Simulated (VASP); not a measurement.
# Ba5Sr3Ti8O24 (P1) in VASP: further runs, part 2 of 2

VASP 6.6.1.

### 3 Single point, r2SCAN

POSCAR

```
Ba5Sr3Ti8O24
1.0
    7.8884480000      0.0000000000      0.0000000000
    0.0000000000      7.8884480000      0.0000000000
    0.0000000000      0.0000000000      7.8884480000
Ba Sr Ti O
5 3 8 24
Direct
    0.9989850000      0.0001390000      0.0000200000
    0.9990050000      0.5001120000      0.4999880000
    0.4990130000      0.0001030000      0.5000090000
    0.4989890000      0.5000940000      0.9999840000
    0.4990210000      0.5001030000      0.4999930000
    0.9989070000      0.0000920000      0.4999760000
    0.9989930000      0.5000290000      0.0000250000
    0.4990020000      0.0000320000      0.9999200000
    0.2476990000      0.2438720000      0.2453700000
    0.2516560000      0.2456200000      0.7475660000
    0.2439500000      0.7461410000      0.2439370000
    0.2484730000      0.7480850000      0.7461870000
    0.7497970000      0.2517830000      0.2538020000
    0.7537590000      0.2541620000      0.7560330000
    0.7460550000      0.7542280000      0.2521500000
    0.7506270000      0.7563840000      0.7543530000
    0.2471410000      0.2516580000      0.0019840000
    0.2459460000      0.2489100000      0.5023860000
    0.2493570000      0.7533950000      0.0027870000
    0.2468870000      0.7549860000      0.5032230000
    0.7485650000      0.2469420000      0.9973030000
    0.7510110000      0.2455460000      0.4969010000
    0.7506890000      0.7489390000      0.9981480000
    0.7519480000      0.7513140000      0.4977560000
    0.9994920000      0.2499360000      0.2487040000
    0.9969930000      0.2483910000      0.7502030000
    0.0011030000      0.7519690000      0.2498370000
    0.9983890000      0.7505350000      0.7512370000
    0.4994520000      0.2477450000      0.2469510000
    0.4967010000      0.2467680000      0.7522640000
    0.5014160000      0.7536420000      0.2477140000
    0.4984440000      0.7525780000      0.7530720000
    0.2492290000      0.0029350000      0.2512790000
    0.2476940000      0.0018420000      0.7531140000
    0.2476240000      0.5035410000      0.2493920000
    0.2452720000      0.5022270000      0.7547270000
    0.7505460000      0.9986920000      0.2472550000
    0.7488330000      0.9974530000      0.7487430000
    0.7527330000      0.4983130000      0.2453840000
    0.7505390000      0.4968890000      0.7508680000
```

INCAR.step1

```
SYSTEM = Ba5Sr3Ti8O24
PREC = Accurate ; ENCUT = 520
ISMEAR = -1 ; SIGMA = 0.05
LREAL = Auto ; LASPH = .TRUE.
NELM = 100 ; ISYM = 0
NBANDS = 186 ; GGA = PE
ALGO = Normal ; EDIFF = 1E-4
LWAVE = .TRUE. ; LCHARG = .FALSE.
```

INCAR.step2

```
SYSTEM = Ba5Sr3Ti8O24
PREC = Accurate ; ENCUT = 520
EDIFF = 1E-7 ; ISMEAR = -1
SIGMA = 0.05 ; LREAL = Auto
LASPH = .TRUE. ; NELM = 100
ALGO = Normal ; ISIF = 2
LWAVE = .FALSE. ; LCHARG = .TRUE.
METAGGA = R2SCAN ; LMIXTAU = .TRUE.
LELF = .TRUE. ; LVHAR = .TRUE.
ISYM = 0 ; NBANDS = 186
ISTART = 1
```

KPOINTS

```
Automatic mesh
0
Gamma
  1 1 1
  0.25 0.25 0.25
```

Potentials or basis: VASP PAW PBE potentials, release 64 (Ba_sv, Sr_sv, Ti_sv, O).

Started as:

```
$ cat potpaw_PBE.64/Ba_sv/POTCAR potpaw_PBE.64/Sr_sv/POTCAR potpaw_PBE.64/Ti_sv/POTCAR potpaw_PBE.64/O/POTCAR > POTCAR
$ cp INCAR.step1 INCAR
$ mpirun -np 1 vasp_std > vasp.out
$ cp INCAR.step2 INCAR
$ mpirun -np 1 vasp_std > vasp.out
```

OUTCAR:

```text
SYSTEM = Ba5Sr3Ti8O24
   PREC = Accurate
   ENCUT = 520
   EDIFF = 1E-7
   ISMEAR = -1
   LREAL = Auto
   LASPH = .TRUE.
   NELM = 100
   ISIF = 2
   METAGGA = R2SCAN
   ISYM = 0
   ISTART = 1

 ion  position               nearest neighbor table
   1  0.999  0.000  0.000-  34 2.76  37 2.76  19 2.77  21 2.77  27 2.78  26 2.78  28 2.78  25 2.78
                            23 2.79  17 2.79  38 2.80  33 2.80  16 3.36   9 3.36  11 3.38  14 3.39
   2  0.999  0.500  0.500-  18 2.78  24 2.78  35 2.78  40 2.79  39 2.79  36 2.80  25 2.80  28 2.80
                            26 2.80  27 2.80  22 2.80  20 2.80  12 3.39  13 3.39  11 3.40  14 3.40
   3  0.499  0.000  0.500-  20 2.77  22 2.78  33 2.78  38 2.78  31 2.78  30 2.78  32 2.79  29 2.79
                            24 2.80  18 2.80  37 2.81  34 2.81  10 3.37  15 3.37  13 3.41  12 3.41
   4  0.499  0.500  1.000-  36 2.78  39 2.78  29 2.79  32 2.79  17 2.79  23 2.79  40 2.79  35 2.79
                            30 2.80  31 2.80  21 2.80  19 2.81  14 3.39  11 3.39  12 3.43  13 3.43
   5  0.499  0.500  0.500-  35 2.80  40 2.80  24 2.81  18 2.81  29 2.82  32 2.82  30 2.82  31 2.82
                            22 2.83  20 2.83  39 2.84  36 2.84  12 3.39  13 3.39  15 3.41  10 3.41
   6  0.999  0.000  0.500-  20 2.75  22 2.75  24 2.77  18 2.77  27 2.78  26 2.78  38 2.78  33 2.78
                            28 2.79  37 2.80  25 2.80  34 2.80  10 3.40  16 3.40  15 3.40  13 3.40
   7  0.999  0.500  0.000-  36 2.74  39 2.74  17 2.77  23 2.77  40 2.78  35 2.78  25 2.78  28 2.79
                            26 2.80  27 2.80  21 2.81  19 2.81  11 3.35  14 3.35   9 3.42  16 3.42
   8  0.499  0.000  1.000-  31 2.76  32 2.76  30 2.76  29 2.76  19 2.77  21 2.77  34 2.78  37 2.78
                            38 2.79  33 2.80  23 2.80  17 2.81   9 3.37  16 3.37  15 3.39  10 3.39
   9  0.248  0.244  0.245-  33 1.90  17 1.92  25 1.96  29 1.99  18 2.03  35 2.05   1 3.36   8 3.37
[... 37 lines left out ...]
  39  0.753  0.498  0.245-  13 1.95  15 2.02   7 2.74   4 2.78   2 2.79   5 2.84
  40  0.751  0.497  0.751-  14 1.92  16 2.05   7 2.78   2 2.79   4 2.79   5 2.80

IMPORTANT INFORMATION: All symmetrisations will be switched off!
NOSYMM: (Re-)initialisation of all symmetry stuff for point group C_1.

----------------------------------------------------------------------------------------

                                     Primitive cell

[... 176 lines left out ...]
 non-spin polarized calculation
  energy-cutoff  :      520.00
  volume of cell :      490.88
 maximum number of plane-waves:     13202
 NGX is ok and might be reduce to    60

 number of electron     320.0000025 magnetization

 Free energy of the ion-electron system (eV)
  ---------------------------------------------------
  ext. energy  EPLUGINS =         0.00000000
  ---------------------------------------------------
  free energy    TOTEN  =      -560.85408661 eV

  energy without entropy =     -560.85408661  energy(sigma->0) =     -560.85408661

 E-fermi :   4.9515     XC(G=0): -12.0170

 val. band max:        3.5760855380   @ k =   0.2500   0.2500   0.2500
 cond. band min:       6.5873302060   @ k =  -0.2500   0.2500   0.2500
 fundamental gap:      3.0112446680
 Fermi energy:         4.9514994604

 k-point     1 :       0.2500    0.2500    0.2500
  band No.  band energies     occupation
      1     -54.8936      2.00000
      2     -54.8911      2.00000
      3     -54.8905      2.00000
      4     -54.8897      2.00000
      5     -54.8889      2.00000
      6     -54.8877      2.00000
[... 689 lines left out ...]
    171       7.7188      0.00000
    172       7.7231      0.00000
 [bands above 172 left out]

------------------------ aborting loop because EDIFF is reached ----------------------------------------

  FORCE on cell =-STRESS in cart. coord.  units (eV):
  Direction    XX          YY          ZZ          XY          YZ          ZX
  --------------------------------------------------------------------------------------
  -------------------------------------------------------------------------------------
  Total       14.4123283     14.9986161     15.0570712     -0.0231590      0.2173672     -0.1295903
  in kB       47.0402941     48.9538744     49.1446659     -0.0755885      0.7094631     -0.4229687
  external PRESSURE =      48.3796115 kB  Pullay stress =       0.0000000 kB

 VOLUME and BASIS-vectors are now :
 -----------------------------------------------------------------------------
  energy-cutoff  :      520.00
  volume of cell :      490.88
      direct lattice vectors                 reciprocal lattice vectors
     7.888448000  0.000000000  0.000000000     0.126767648  0.000000000  0.000000000
     0.000000000  7.888448000  0.000000000     0.000000000  0.126767648  0.000000000
     0.000000000  0.000000000  7.888448000     0.000000000  0.000000000  0.126767648

 POSITION                                       TOTAL-FORCE (eV/Angst)
 -----------------------------------------------------------------------------------
      7.88044      0.00110      0.00016         0.002161     -0.000501     -0.002040
      7.88060      3.94511      3.94413         0.002523      0.000326      0.000035
      3.93644      0.00081      3.94429         0.002548      0.000043     -0.001212
      3.93625      3.94497      7.88832         0.003586      0.001991      0.000384
      3.93650      3.94504      3.94417        -0.000020      0.001058      0.000271
      7.87983      0.00073      3.94403         0.002072     -0.000484     -0.001266
[... 32 lines left out ...]
      5.93790      3.93092      1.93570         0.045699      0.028877     -0.016989
      5.92059      3.91968      5.92318         0.068478      0.069864      0.076723
 -----------------------------------------------------------------------------------
    total drift:                                0.069028     -0.010767      0.005374

  FREE ENERGIE OF THE ION-ELECTRON SYSTEM (eV)
  ---------------------------------------------------
  free  energy   TOTEN  =      -560.8540866077 eV

  energy  without entropy=     -560.8540866077  energy(sigma->0) =     -560.85408661
```

OUTCAR.step1:

```text
SYSTEM = Ba5Sr3Ti8O24
   PREC = Accurate
   ENCUT = 520
   ISMEAR = -1
   LREAL = Auto
   LASPH = .TRUE.
   NELM = 100
[... 996 lines left out ...]
      7.87983      0.00073      3.94403         0.002286     -0.000347     -0.000864
[... 32 lines left out ...]
      5.93790      3.93092      1.93570         0.045183      0.032383     -0.024623
      5.92059      3.91968      5.92318         0.052775      0.076779      0.054585
 -----------------------------------------------------------------------------------
    total drift:                                0.026557     -0.008380      0.002955

  FREE ENERGIE OF THE ION-ELECTRON SYSTEM (eV)
  ---------------------------------------------------
  free  energy   TOTEN  =      -319.6416095724 eV

  energy  without entropy=     -319.6416095723  energy(sigma->0) =     -319.64160957
```

Wall time 23 min (1 thread of Intel Xeon 6975P-C (Granite Rapids), shared host); peak memory 0.71 GiB.

Results:

```
Free energy            : -560.8541 eV
Pressure               : 4.8 GPa
Largest force          : 0.189 eV/Å
Band gap on the k mesh : 3.01 eV
```

Forces in eV/Å, atoms in the order of the input:
```
Ba   0.002 -0.001 -0.002
Ba   0.003  0.000  0.000
Ba   0.003  0.000 -0.001
Ba   0.004  0.002  0.000
Ba   0.000  0.001  0.000
Sr   0.002  0.000 -0.001
Sr   0.000  0.001 -0.002
Sr   0.000  0.002  0.000
Ti   0.023  0.104  0.079
Ti  -0.068  0.051  0.063
Ti   0.089  0.121  0.115
Ti  -0.007  0.068  0.126
Ti   0.014 -0.060 -0.127
Ti  -0.080 -0.120 -0.105
Ti   0.072 -0.043 -0.054
Ti  -0.023 -0.110 -0.066
O   -0.006 -0.025 -0.033
O   -0.048 -0.064 -0.047
O   -0.013 -0.034 -0.059
O   -0.074 -0.004 -0.058
O    0.012  0.033  0.060
O    0.077 -0.001  0.050
O    0.008  0.021  0.029
O    0.052  0.067  0.046
O   -0.015 -0.005  0.002
O    0.039  0.022  0.011
O   -0.044 -0.018 -0.010
O    0.017  0.007  0.000
O   -0.020 -0.048 -0.041
O    0.037 -0.016  0.070
O   -0.039  0.020 -0.069
O    0.013  0.047  0.043
O   -0.042 -0.052 -0.043
O    0.001 -0.026 -0.031
O   -0.078 -0.075 -0.082
O   -0.046 -0.035  0.011
O   -0.012  0.020  0.025
O    0.030  0.051  0.040
O    0.046  0.029 -0.017
O    0.068  0.070  0.077
```

Caveat: the cell stands under pressure; the PAW data sets were made with another functional, which shifts forces and pressure a little; spin-orbit coupling is left out, which moves the levels of the heavy elements; a shifted mesh leaves out Γ, where band edges can lie. A k mesh can miss the band edges.
